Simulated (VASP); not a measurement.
# ZrO2 (Fm-3m) in VASP: further runs, part 2 of 2

VASP 6.6.1. Earlier steps stand in the parts before.

**3. Single point, r2SCAN, non-collinear spin, zero start, spin-orbit coupling (strain -1.0%)**

File POSCAR:

```
ZrO2
1.0
    0.0000000000      2.5192664499      2.5192664499
    2.5192664499      0.0000000000      2.5192664499
    2.5192664499      2.5192664499      0.0000000000
Zr O
1 2
Direct
    0.0000000000      0.0000000000      0.0000000000
    0.2500000000      0.2500000000      0.2500000000
    0.7500000000      0.7500000000      0.7500000000
```

File INCAR.step1:

```
PREC     = Accurate       # precision mode
ENCUT    = 660            # plane-wave cutoff, eV
ISMEAR   = 0              # smearing method
SIGMA    = 0.01           # smearing width, eV
LREAL    = False          # projectors in reciprocal space
LASPH    = True           # aspherical terms in the spheres
NELM     = 200            # most SCF steps
LNONCOLLINEAR= True           # non-collinear magnetism
MAGMOM   = 0 0 0 0 0 0 0 0 0 # initial moments
LSORBIT  = True           # spin-orbit coupling
GGA_COMPAT= False        
LMAXMIX  = 4              # l up to which the mixer works
NBANDS   = 37             # bands
GGA      = PE             # functional
ALGO     = Normal         # electronic algorithm
EDIFF    = 1E-5           # SCF threshold, eV
LWAVE    = True           # write WAVECAR
LCHARG   = False          # write CHGCAR
```

File INCAR.step2:

```
PREC     = Accurate       # precision mode
ENCUT    = 660            # plane-wave cutoff, eV
EDIFF    = 1E-6           # SCF threshold, eV
ISMEAR   = 0              # smearing method
SIGMA    = 0.01           # smearing width, eV
LREAL    = False          # projectors in reciprocal space
LASPH    = True           # aspherical terms in the spheres
NELM     = 200            # most SCF steps
ALGO     = Normal         # electronic algorithm
ISIF     = 2              # what is computed and relaxed
LWAVE    = False          # write WAVECAR
LCHARG   = False          # write CHGCAR
LNONCOLLINEAR= True           # non-collinear magnetism
MAGMOM   = 0 0 0 0 0 0 0 0 0 # initial moments
LORBIT   = 11             # projections on sites
LSORBIT  = True           # spin-orbit coupling
GGA_COMPAT= False        
LORBMOM  = True         
LMAXMIX  = 4              # l up to which the mixer works
METAGGA  = R2SCAN         # meta-GGA
LMIXTAU  = True         
NBANDS   = 37             # bands
ISTART   = 1
```

File KPOINTS:

```
regular mesh
0
Gamma
  8 8 8
```

Potentials or basis: VASP PAW PBE potentials, release 64 (Zr_sv, O).

Started as:

```console
cat potpaw_PBE.64/Zr_sv/POTCAR potpaw_PBE.64/O/POTCAR > POTCAR
cp INCAR.step1 INCAR
mpirun -np 1 vasp_ncl > vasp.out
cp INCAR.step2 INCAR
mpirun -np 1 vasp_ncl > vasp.out
```

OUTCAR:

```text
PREC = Accurate
   ENCUT = 660
   EDIFF = 1E-6
   ISMEAR = 0
   LREAL = False
   LASPH = True
   NELM = 200
   ISIF = 2
   LNONCOLLINEAR = True
   LORBIT = 11
   LSORBIT = True
   METAGGA = R2SCAN
   ISTART = 1

 ion  position               nearest neighbor table
   1  0.000  0.000  0.000-   3 2.18   3 2.18   3 2.18   2 2.18   3 2.18   2 2.18   2 2.18   2 2.18

   2  0.250  0.250  0.250-   1 2.18   1 2.18   1 2.18   1 2.18
   3  0.750  0.750  0.750-   1 2.18   1 2.18   1 2.18   1 2.18

  LATTYP: Found a face centered cubic cell.
 ALAT       =     5.0385328998

  Lattice vectors:

 A1 = (   0.0000000000,   2.5192664499,   2.5192664499)
[... 1264 lines left out ...]
     0.0000000     0.0000000     0.0000000     0.0000000     0.0000000     0.0000000     0.0000000
     0.0000000     0.0000000     0.0000000     0.0000000     0.0000000     0.0000000     0.0000000
     0.0000000     0.0000000     0.0000000     0.0000000     0.0000000     0.0000000     0.0000000
     0.0000000     0.0000000     0.0000000     0.0000000     0.0000000     0.0000000     0.0000000
     0.0000000     0.0000000     0.0000000     0.0000000     0.0000000     0.0000000     0.0000000
     0.0000000     0.0000000     0.0000000     0.0000000     0.0000000     0.0000000     0.0000000

 total charge

# of ion       s       p       d       tot
------------------------------------------
    1        2.166   6.061   1.276   9.503
    2        1.568   3.591   0.000   5.159
    3        1.568   3.591   0.000   5.159
--------------------------------------------------
tot          5.302  13.244   1.276  19.822

 magnetization (x)

# of ion       s       p       d       tot
------------------------------------------
    1        0.000  -0.000   0.000  -0.000
    2        0.000   0.000   0.000   0.000
    3        0.000  -0.000   0.000  -0.000
--------------------------------------------------
tot          0.000  -0.000   0.000  -0.000

 magnetization (y)

# of ion       s       p       d       tot
------------------------------------------
    1        0.000   0.000   0.000   0.000
    2        0.000  -0.000   0.000  -0.000
    3        0.000   0.000   0.000   0.000
--------------------------------------------------
tot          0.000  -0.000   0.000  -0.000

 magnetization (z)

# of ion       s       p       d       tot
------------------------------------------
    1       -0.000  -0.000  -0.000  -0.000
    2        0.000   0.000   0.000   0.000
    3        0.000   0.000   0.000   0.000
--------------------------------------------------
tot         -0.000   0.000  -0.000   0.000
```

OUTCAR.step1:

```text
PREC = Accurate
   ENCUT = 660
   ISMEAR = 0
   LREAL = False
   LASPH = True
   NELM = 200
   LNONCOLLINEAR = True
[... 1251 lines left out ...]
     0.0000000     0.0000000     0.0000000     0.0000000     0.0000000     0.0000000     0.0000000
     0.0000000     0.0000000     0.0000000     0.0000000     0.0000000     0.0000000     0.0000000
     0.0000000     0.0000000     0.0000000     0.0000000     0.0000000     0.0000000     0.0000000
     0.0000000     0.0000000     0.0000000     0.0000000     0.0000000     0.0000000     0.0000000
     0.0000000     0.0000000     0.0000000     0.0000000     0.0000000     0.0000000     0.0000000

=======================================================================

 ========================================================
```

Run time: 18 min. Hardware: 1 thread of Oxide Virtual Turin-like, shared host; peak memory 0.33 GiB.

Results:

```yaml
Free_energy: -45.9014 eV
Pressure: 8.3 GPa
Net_moment: 0.00 μB per cell
Valence_electrons_inside_the_program's_atomic_spheres: Zr 9.50; O 5.16
```

Moments on the atoms (μB; x, y, z):
```
Zr  0.00 0.00 0.00
O   0.00 0.00 0.00
O   0.00 0.00 0.00
```

Caveat: the cell differs from its parent crystal (strain -1.0%); the cell stands under pressure; the PAW data sets were made with another functional, which shifts forces and pressure a little.

**4. Single point, r2SCAN, non-collinear spin, zero start, spin-orbit coupling (strain +1.0%)**

File POSCAR:

```
ZrO2
1.0
    0.0000000000      2.5701607216      2.5701607216
    2.5701607216      0.0000000000      2.5701607216
    2.5701607216      2.5701607216      0.0000000000
Zr O
1 2
Direct
    0.0000000000      0.0000000000      0.0000000000
    0.2500000000      0.2500000000      0.2500000000
    0.7500000000      0.7500000000      0.7500000000
```

File INCAR.step1:

```
ALGO     = Normal         # electronic algorithm
EDIFF    = 1E-5           # SCF threshold, eV
ENCUT    = 660            # plane-wave cutoff, eV
GGA      = PE             # functional
GGA_COMPAT= F            
ISMEAR   = 0              # smearing method
LASPH    = T              # aspherical terms in the spheres
LCHARG   = F              # write CHGCAR
LMAXMIX  = 4              # l up to which the mixer works
LREAL    = F              # projectors in reciprocal space
LSORBIT  = T              # spin-orbit coupling
LWAVE    = T              # write WAVECAR
MAGMOM   = 0 0 0 0 0 0 0 0 0 # initial moments
NBANDS   = 37             # bands
NELM     = 200            # most SCF steps
PREC     = Accurate       # precision mode
SIGMA    = 0.01           # smearing width, eV
```

File INCAR.step2:

```
ALGO     = Normal         # electronic algorithm
EDIFF    = 1E-6           # SCF threshold, eV
ENCUT    = 660            # plane-wave cutoff, eV
GGA_COMPAT= F            
ISIF     = 2              # what is computed and relaxed
ISMEAR   = 0              # smearing method
ISTART   = 1            
LASPH    = T              # aspherical terms in the spheres
LCHARG   = T              # write CHGCAR
LMAXMIX  = 4              # l up to which the mixer works
LMIXTAU  = T            
LORBIT   = 11             # projections on sites
LORBMOM  = T            
LREAL    = F              # projectors in reciprocal space
LSORBIT  = T              # spin-orbit coupling
LVHAR    = T            
LWAVE    = F              # write WAVECAR
MAGMOM   = 0 0 0 0 0 0 0 0 0 # initial moments
METAGGA  = R2SCAN         # meta-GGA
NBANDS   = 37             # bands
NELM     = 200            # most SCF steps
PREC     = Accurate       # precision mode
SIGMA    = 0.01           # smearing width, eV
```

File KPOINTS:

```
k-points
0
Gamma
  8 8 8
```

Started as:

```console
cat potpaw_PBE.64/Zr_sv/POTCAR potpaw_PBE.64/O/POTCAR > POTCAR
cp INCAR.step1 INCAR
mpirun -np 1 vasp_ncl > vasp.out
cp INCAR.step2 INCAR
mpirun -np 1 vasp_ncl > vasp.out
```

Run time: 20 min. Hardware: 1 thread of Oxide Virtual Turin-like, shared host; peak memory 0.32 GiB.

The run converged. Its results:

```
Free energy                                           : -45.9096 eV
Pressure                                              : -7.2 GPa
Net moment                                            : 0.00 μB per cell
Valence electrons inside the program's atomic spheres : Zr 9.40; O 5.12
```

Moments on the atoms (μB; x, y, z):
```
Zr  0.00 0.00 0.00
O   0.00 0.00 0.00
O   0.00 0.00 0.00
```

Caveat: the cell differs from its parent crystal (strain +1.0%); the cell stands under tension; the PAW data sets were made with another functional, which shifts forces and pressure a little.

**5. The runs side by side**

```tsv
cell	pressure (GPa)	moment (μB)
a = 3.527 Å, angles 60.0°, 3 atoms	17.8	0.00
a = 3.563 Å, angles 60.0°, 3 atoms	8.3	0.00
a = 3.635 Å, angles 60.0°, 3 atoms	-7.2	0.00
```

Alike in all rows: task single point; level r2SCAN; potentials or basis VASP PAW PBE potentials, release 64 (Zr_sv, O); spin non-collinear, zero start, SOC; k mesh 8 × 8 × 8; cutoff (eV) 660; smearing gaussian 0.01 eV.

Caveats: the PAW data sets were made with another functional, which shifts forces and pressure a little; the cell stands under pressure (at least some runs); the cell stands under tension (at least some runs).

Total energies depend on the potentials used, so only differences within one code and one set of settings carry meaning.
